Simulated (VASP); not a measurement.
# Te4IrPt4 (a cell with a defect): single point with r2SCAN

Te4IrPt4 (a cell with a defect):

```
Te Pt Ir
1.0
     3.66338    6.34523    0.03858
     3.60705   -2.08254   -0.01369
    -1.21712   -2.15900   -6.93226
Te Pt Ir
4 4 1
Cartesian
  2.3861 -2.0876 -4.9124
  2.5231 2.2574 -4.7813
  3.6814 -0.1459 -2.1295
  3.6994 4.2620 -1.8446
  1.1181 -0.2150 -6.0409
  4.8763 1.6536 -6.1435
  1.0463 0.1397 -0.8769
  4.7197 1.9241 -0.7089
  2.6364 -2.0899 -1.5544
```

```
Program             : VASP 6.6.1
Task                : single point
Functional          : r2SCAN
Potentials or basis : VASP PAW PBE potentials, release 64 (Te, Pt, Ir)
Cutoff              : 440 eV
k mesh              : 3 × 4 × 3, shifted
Occupations         : fermi-dirac, width 0.0755 eV
Spin                : no spin polarisation
```

| Item | Value |
| --- | --- |
| Pressure | 16.1 GPa |
| Largest force | 17.791 eV/Å |
| Band gap on the k mesh | zero (an odd number of electrons rules out a gap without spin polarisation) |

Forces on the atoms (eV/Å):
```
Te    0.105  -0.614  -0.256
Te    1.339  -2.775   1.186
Te    1.588   8.038  -2.594
Te    0.553  -5.778  -2.154
Pt    0.189   0.837  -0.711
Pt   -2.181   2.153   3.334
Pt   15.115   0.030   6.341
Pt   -0.081  -0.421   1.007
Ir  -16.629  -1.470  -6.153
```

Stress tensor (GPa, compression positive):
```
21.27 -1.56  7.27
-1.56 15.69 -6.34
 7.27 -6.34 11.49
```

Levels at points of the mesh, in eV from the Fermi level:
```
           k point  band 33  band 34  band 35  band 36  band 37  band 38  band 39  band 40
(0.50, 0.00, 0.50)    -0.93    -0.77    -0.39    -0.16     0.25     0.65     0.94     1.41
(0.50, 0.50, 0.50)    -1.50    -1.43    -1.13    -1.03    -0.86    -0.37     0.10     1.40
```

It took 11 min on 1 thread of Intel Xeon 8481C (shared host), peak memory 0.35 GiB.

Caveat: the k points lie up to 0.38 Å⁻¹ apart, too coarse for converged energies and pressures of a metal; the PAW data sets were made with another functional, which shifts forces and pressure a little; spin-orbit coupling is left out, which moves the levels of the heavy elements; an odd number of electrons without spin polarisation forces a metal; a magnetic or distorted state may lie lower.
